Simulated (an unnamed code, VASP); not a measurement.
## One calculation of C, two programs

Contents of INCAR:

```
SYSTEM = C
ALGO = Normal ; EDIFF = 1E-6
ENCUT = 910 ; GGA = CA
GGA_COMPAT = .FALSE. ; ISIF = 2
ISMEAR = 0 ; LASPH = .TRUE.
LCHARG = .FALSE. ; LREAL = .FALSE.
LWAVE = .FALSE. ; NBANDS = 11
NELM = 120 ; PREC = Accurate
SIGMA = 0.05
```

File KPOINTS:

```
k-points
0
G
  12 12 12
  0 0 0
```

The input POSCAR:

```
C
1.0
    0.0000000000      1.8474369740      1.7348691297
    1.7150042160      0.0000000000      1.7348691297
    1.7150042160      1.8474369740      0.0000000000
C
2
Direct
    0.5000000000      0.5000000000      0.5000000000
    0.7500000000      0.7500000000      0.7500000000
```

Input for the unnamed code:

```yaml
crystal:
  lattice:
    - [0.0, 1.847436974, 1.7348691297]
    - [1.715004216, 0.0, 1.7348691297]
    - [1.715004216, 1.847436974, 0.0]
  atoms:
    - { symbol: C, position: [0.5, 0.5, 0.5] }
    - { symbol: C, position: [0.75, 0.75, 0.75] }
basis:
  ecutwfc: 520.0
kpoints:
  mp_grid: { grid: [12, 12, 12] }
hamiltonian:
  xc: lda
  pseudopotentials: { kind: paw, paw: { folder: soft_1 } }
scf:
  occupations: { method: gaussian, width: 0.05 }
output:
  forces: true
  stress: true
  eigenvalues: true
```

Change from the starting cell: strain +e along x and -e along y -0.0375, strain +e along z and -e/2 along x and y -0.0175.

Alike in both runs: task single point; functional LDA; k mesh 12 × 12 × 12; occupations gaussian, width 0.05 eV; no spin polarisation.

```csv
,VASP,unnamed code
version,VASP 6.6.1,unnamed code
potentials or method,"VASP PAW LDA potentials, release 64 (C_h), cutoff 910 eV","scalar-relativistic, plane waves, PAW"
valence electrons in the cell,8,8
```

The unnamed code gave:

```
gap on the k mesh at the Fermi level (eV) : 3.12
least direct gap on the mesh (eV)         : 4.87
```

Which values does VASP return?

gap on the k mesh at the Fermi level (eV): 3.11; least direct gap on the mesh (eV): 4.87.

LDA's correlation is that of Perdew and Zunger in VASP and of Perdew and Wang (1992) in the unnamed code.

Noted on VASP's run: the cutoff is short for stress, so the pressure is rough.

Run times:

- unnamed code: 2 s of wall time on 1 thread of an Arm Neoverse V2, started by `dft run input.yaml --threads 1 --pin off --max-ram 2048MiB --backend cpu --events-out ev --progress --plain --runs-dir out`.

Each run was timed once on a host shared with other jobs, which can slow it. A run may also have computed things that aren't shown. The unnamed code was a development build. These times show the scale of the cost.
